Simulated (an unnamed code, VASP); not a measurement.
KCl: VASP beside the unnamed code

File INCAR:

```
SYSTEM = KCl
PREC = Accurate ; ENCUT = 500
EDIFF = 1E-6 ; ISMEAR = 0
SIGMA = 0.01 ; LREAL = .FALSE.
LASPH = .TRUE. ; NELM = 120
ALGO = Normal ; ISIF = 2
LWAVE = .FALSE. ; LCHARG = .FALSE.
GGA = PE ; NBANDS = 15
GGA_COMPAT = .FALSE.
```

Contents of KPOINTS:

```
regular mesh
0
G
  6 6 6
  0 0 0
```

Contents of POSCAR:

```
KCl
1.0
    0.0000000000      3.1448483172      3.1448483172
    3.1448483172      0.0000000000      3.1448483172
    3.1448483172      3.1448483172      0.0000000000
K Cl
1 1
Direct
    0.0000000000      0.0000000000      0.0000000000
    0.5000000000      0.5000000000      0.5000000000
```

Input for the unnamed code:

```yaml
crystal:
  lattice:
    - [0.0, 3.1448483172, 3.1448483172]
    - [3.1448483172, 0.0, 3.1448483172]
    - [3.1448483172, 3.1448483172, 0.0]
  atoms:
    - { symbol: K, position: [0.0, 0.0, 0.0] }
    - { symbol: Cl, position: [0.5, 0.5, 0.5] }
kpoints:
  mp_grid: { grid: [6, 6, 6] }
hamiltonian:
  xc: pbe
scf:
  occupations: { method: fixed }
output:
  optics:
    e_range: [0, 20]
    de: 0.05
    sigma: 0.1
    bands: { spectra_wanted_up_to: 20 }
  write_density: true
  write_potential: true
  elf: true
  volumetric_format: npy
```

Alike in both runs: task single point; functional PBE; k mesh 6 × 6 × 6; no spin polarisation.

|  | VASP | unnamed code |
| --- | --- | --- |
| version | VASP 6.6.1 | unnamed code |
| potentials or method | VASP PAW PBE potentials, release 64 (K_sv, Cl) | plane waves, PAW |
| plane-wave cutoff (eV) | 500 | 420 |
| occupations | gaussian, width 0.01 eV | fixed |
| valence electrons in the cell | 16 | 16 |

```tsv
	VASP	unnamed code	unnamed code less VASP
gap on the k mesh at the Fermi level (eV)	5.19	5.19	+0.002
```

How long it took:

- unnamed code: 1.8 s of wall time on 4 threads of an Intel Xeon 6975P-C (Granite Rapids), started by `dft run input.yaml --threads 4 --pin off --max-ram 3686MiB --backend cpu --events-out ev --progress --plain --runs-dir out`.

Each time is that of a single run on a shared host, so it is rough. A time includes anything else that the run computed. The unnamed code was a development build. These times show the scale of the cost.
